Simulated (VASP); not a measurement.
Crystal: LiNb3P.

```
Li Nb P
1.0
     3.32963    0.00000    0.00000
     0.00000    3.32963    0.00000
     0.00000    0.00000    7.76829
Li Nb P
1 3 1
Cartesian
  0.0000 0.0000 0.0000
  1.6648 1.6648 0.0000
  1.6648 1.6648 2.5480
  1.6648 1.6648 5.2203
  0.0000 0.0000 3.8841
```

The cell was generated, and may not be a known phase.

```yaml
Program: VASP 6.6.1
Task: relaxation of cell and atoms
Functional: PBE
Potentials_or_basis: VASP PAW PBE potentials, release 64 (Li_sv, Nb_sv, P)
Cutoff: 600 eV
k_mesh: 12 × 12 × 6
Occupations: gaussian, width 0.1 eV
Spin: no spin polarisation
```

At the start: pressure -1.1 GPa; volume 17.22 Å³/atom.

**Question.** Where does the relaxation end?

**Answer.** Over 7 steps the energy falls by 2.4 meV/atom and the volume is 17.02 Å³/atom (-1.2 %); space group P4/mmm (No. 123, to 0.1 Å) before and after.

The path:
```
step  energy change (eV)  largest force (eV/Å)  pressure (GPa)  volume (Å³)
   1              0.0000                0.2368           -1.10        86.12
   2             -0.0075                0.2005            0.86        84.65
   3             -0.0077                0.2058            0.56        84.87
   4             -0.0116                0.0409            0.13        85.05
   5             -0.0119                0.0142           -0.01        85.11
   6             -0.0119                0.0098            0.00        85.11
   7             -0.0120                0.0006            0.05        85.11
```

Final structure:
```
Li Nb P
1.0
     3.32836    0.00000    0.00000
     0.00000    3.32836    0.00000
     0.00000    0.00000    7.68307
Li Nb P
1 3 1
Direct
  0.00000 0.00000 0.00000
  0.50000 0.50000 0.00000
  0.50000 0.50000 0.32436
  0.50000 0.50000 0.67564
  0.00000 0.00000 0.50000
```

Caveat: the cutoff is under 1.25 times the usual one of these potentials, so pressure, stress and relaxed cells hold a basis-set (Pulay) error.

Cost: the PBE cell relaxation behind this (5 atoms in its input) took 11 min of wall time on one MPI rank of Intel Xeon 6975P-C (Granite Rapids). Launch command: `mpirun -np 1 vasp_std > vasp.out`. The host was shared, so the time is rough.
